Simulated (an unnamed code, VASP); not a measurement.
## One calculation of ZnCd5S6, two programs

```
Zn Cd S
1.0
     4.02161    0.00000    0.00000
    -2.01080    3.48281    0.00000
     0.00000    0.00000   19.72671
Zn Cd S
1 5 6
Direct
  0.66667 0.33333 0.33326
  0.33333 0.66667 0.83326
  0.66667 0.33333 0.66686
  0.33333 0.66667 0.16686
  0.00000 0.00000 0.49994
  0.00000 0.00000 0.99994
  0.33333 0.66667 0.95812
  0.66667 0.33333 0.45812
  0.66667 0.33333 0.79171
  0.33333 0.66667 0.29171
  0.00000 0.00000 0.62511
  0.00000 0.00000 0.12511
```

Alike in both runs: task relaxation of cell and atoms; functional PBE; k mesh 6 × 6 × 1; occupations gaussian, width 0.1 eV; no spin polarisation.

|  | VASP | unnamed code |
| --- | --- | --- |
| version | VASP 6.6.1 | unnamed code |
| potentials or method | VASP PAW PBE potentials, release 64 (Zn, Cd_sv_GW, S) | scalar-relativistic, plane waves, PAW |
| plane-wave cutoff (eV) | 630 | 420 |
| valence electrons in the cell | 148 | 148 |

The unnamed code gave:

* gap on the k mesh at the Fermi level, each at its own relaxed structure (eV): 1.10
* relaxed volume (Å³/atom): 25.03
* relaxed length of the cell vector where the two differ most in proportion (Å): 4.130

Problem. Which values does VASP return?

Solution. gap on the k mesh at the Fermi level, each at its own relaxed structure (eV): 1.11; relaxed volume (Å³/atom): 24.89; relaxed length of the cell vector where the two differ most in proportion (Å): 4.122.

Run times:

- unnamed code: 94 s of wall time on 1 thread of an Arm Neoverse V2, started by `dft run input.yaml --threads 1 --pin off --max-ram 2560MiB --backend cpu --events-out ev --progress --plain --runs-dir out`.

Each time is that of a single run on a shared host, so it is rough. The unnamed code's time covers its whole relaxation, of 5 steps. The unnamed code was a development build. These times show the scale of the cost.
